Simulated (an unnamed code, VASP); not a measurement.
**Two plane-wave programs on Ti3Ni**

The input INCAR:

```
SYSTEM = Ti3Ni
PREC = Accurate
ENCUT = 520
EDIFF = 1E-6
ISMEAR = -1
SIGMA = 0.05
LREAL = .FALSE.
LASPH = .TRUE.
NELM = 150
ALGO = Normal
ISIF = 2
LWAVE = .FALSE.
LCHARG = .TRUE.
ISPIN = 2
MAGMOM = 1 1 1 1
LORBIT = 11
LMAXMIX = 4
GGA = PS
LELF = .TRUE.
LVHAR = .TRUE.
NBANDS = 35
```

File KPOINTS:

```
regular mesh
0
G
  7 7 7
  0 0 0
```

POSCAR

```
Ti3Ni
1.0
    4.0123548885      0.0000000000      0.0000000000
    0.0000000000      4.0123548885      0.0000000000
    0.0000000000      0.0000000000      4.0123548885
Ni Ti
1 3
Direct
    0.0000000000      0.0000000000      0.0000000000
    0.5000000000      0.5000000000      0.0000000000
    0.5000000000      0.0000000000      0.5000000000
    0.0000000000      0.5000000000      0.5000000000
```

File input.yaml:

```yaml
crystal:
  lattice:
    - [4.0123548885, 0.0, 0.0]
    - [0.0, 4.0123548885, 0.0]
    - [0.0, 0.0, 4.0123548885]
  atoms:
    - { symbol: Ni, position: [0.0, 0.0, 0.0], spin: 1.0 }
    - { symbol: Ti, position: [0.5, 0.5, 0.0], spin: 1.0 }
    - { symbol: Ti, position: [0.5, 0.0, 0.5], spin: 1.0 }
    - { symbol: Ti, position: [0.0, 0.5, 0.5], spin: 1.0 }
hamiltonian:
  xc: pbesol
  pseudopotentials: { kind: paw }
magnetization:
  spin_polarized: true
kpoints:
  mp_grid: { grid: [7, 7, 7] }
scf:
  occupations: { method: fermi_dirac, width: 0.05 }
output:
  forces: true
  stress: true
  eigenvalues: true
```

Alike in both runs: task single point; functional PBEsol; k mesh 7 × 7 × 7; occupations fermi-dirac, width 0.05 eV; collinear spin.

|  | VASP | unnamed code |
| --- | --- | --- |
| version | VASP 6.6.1 | unnamed code |
| potentials or method | VASP PAW PBE potentials, release 64 (Ni, Ti_sv) | unnamed-code PAW |
| plane-wave cutoff (eV) | 520 | 420 |
| valence electrons in the cell | 46 | 54 |

The unnamed code gave:

```
gap on the k mesh at the Fermi level (eV) : none
pressure (GPa)                            : -11.2
net moment per atom (μB)                  : 0.00
```

Problem. What did VASP give for the same quantities?

Solution. gap on the k mesh at the Fermi level (eV): none; pressure (GPa): -11.1; net moment per atom (μB): 0.00.

VASP's potentials were made for PBE, not for PBEsol. A gap of «none» marks a metal or a gap that the smearing closes. VASP's potentials hold 46 valence electrons a cell and the unnamed code's 54, so a difference there can come from the potentials and not from the codes.

How long it took:

- unnamed code: 5 s of wall time on 2 threads of an Arm Neoverse V2, started by `dft run input.yaml --threads 2 --pin off --max-ram 5632MiB --backend cpu --events-out ev --progress --plain --runs-dir out`.

Each time is that of a single run on a host shared with other jobs, which can slow it. A time includes anything else that the run computed. The unnamed code was a development build.
